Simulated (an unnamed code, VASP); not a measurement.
# Bi2Te2Se in VASP and in the unnamed code

Contents of INCAR:

```
SYSTEM = Bi2Te2Se
PREC     = Accurate       ! precision mode
ENCUT    = 520            ! plane-wave cutoff, eV
EDIFF    = 1E-6           ! SCF threshold, eV
ISMEAR   = -1             ! smearing method
SIGMA    = 0.05           ! smearing width, eV
LREAL    = .False.        ! projectors in reciprocal space
LASPH    = .True.         ! aspherical terms in the spheres
NELM     = 100            ! most SCF steps
ALGO     = Normal         ! electronic algorithm
ISIF     = 2              ! what is computed and relaxed
LWAVE    = .False.        ! write WAVECAR
LCHARG   = .False.        ! write CHGCAR
GGA      = PS             ! functional
NBANDS   = 32             ! bands
```

File KPOINTS:

```
Automatic mesh
0
Gamma
  7 7 7
  0 0 0
```

File POSCAR:

```
Bi2Te2Se
1.0
    2.1609687617      1.2476358963     10.5855712543
   -2.1609687617      1.2476358963     10.5855712543
    0.0000000000     -2.4952717926     10.5855712543
Bi Te Se
2 2 1
Direct
    0.3917212400      0.3917212400      0.3917212400
    0.6082787600      0.6082787600      0.6082787600
    0.7804048700      0.7804048700      0.7804048700
    0.2195951300      0.2195951300      0.2195951300
    0.0000000000      0.0000000000      0.0000000000
```

File input.yaml:

```yaml
crystal:
  lattice:
    - [2.1609687617, 1.2476358963, 10.5855712543]
    - [-2.1609687617, 1.2476358963, 10.5855712543]
    - [0.0, -2.4952717926, 10.5855712543]
  atoms:
    - { symbol: Bi, position: [0.39172124, 0.39172124, 0.39172124] }
    - { symbol: Bi, position: [0.60827876, 0.60827876, 0.60827876] }
    - { symbol: Te, position: [0.78040487, 0.78040487, 0.78040487] }
    - { symbol: Te, position: [0.21959513, 0.21959513, 0.21959513] }
    - { symbol: Se, position: [0.0, 0.0, 0.0] }
kpoints:
  mp_grid: { grid: [7, 7, 7] }
scf:
  occupations: { method: fermi_dirac, width: 0.05 }
hamiltonian:
  xc: pbesol
  pseudopotentials: { kind: all_electron, lapw: { basis_error: 0.001 } }
output:
  forces: true
  stress: true
  eigenvalues: true
  populations: true
```

Alike in both runs: task single point; functional PBEsol; k mesh 7 × 7 × 7; occupations fermi-dirac, width 0.05 eV; no spin polarisation.

|  | VASP | unnamed code |
| --- | --- | --- |
| version | VASP 6.6.1 | unnamed code |
| potentials or method | VASP PAW PBE potentials, release 64 (Bi_d, Te, Se), cutoff 520 eV | all-electron LAPW, scalar-relativistic |

VASP gave:

```
gap on the k mesh at the Fermi level (eV) : 0.40
least direct gap on the mesh (eV)         : 0.40
pressure (GPa)                            : -1.4
rms of the force components (eV/Å)        : 0.023
```

Question: What did the unnamed code give for the same quantities?

Answer: gap on the k mesh at the Fermi level (eV): 0.41; least direct gap on the mesh (eV): 0.41; pressure (GPa): -1.4; rms of the force components (eV/Å): 0.021.

VASP's potentials were made for PBE, not for PBEsol. Atom by atom the forces differ by 0.008 eV/Å (rms over components). The unnamed code ran all-electron here, and VASP with PAW potentials.

Neither program's run includes spin-orbit coupling.

Run times:

|  | VASP | unnamed code |
| --- | --- | --- |
| wall time | not given | 50 s |
| run on | 1 core | 4 threads |
| processor | Intel Xeon 6975P-C (Granite Rapids) | AMD EPYC 7R43 (Zen 3) |
| launch command | `mpirun -np 1 vasp_std > vasp.out` | `dft run input.yaml --threads 4 --pin off --max-ram 12288MiB --backend cpu --events-out ev --progress --plain --runs-dir out` |

Each time is that of a single run on a host shared with other jobs, which can slow it. A run may also have computed things that aren't shown. The unnamed code was a development build.
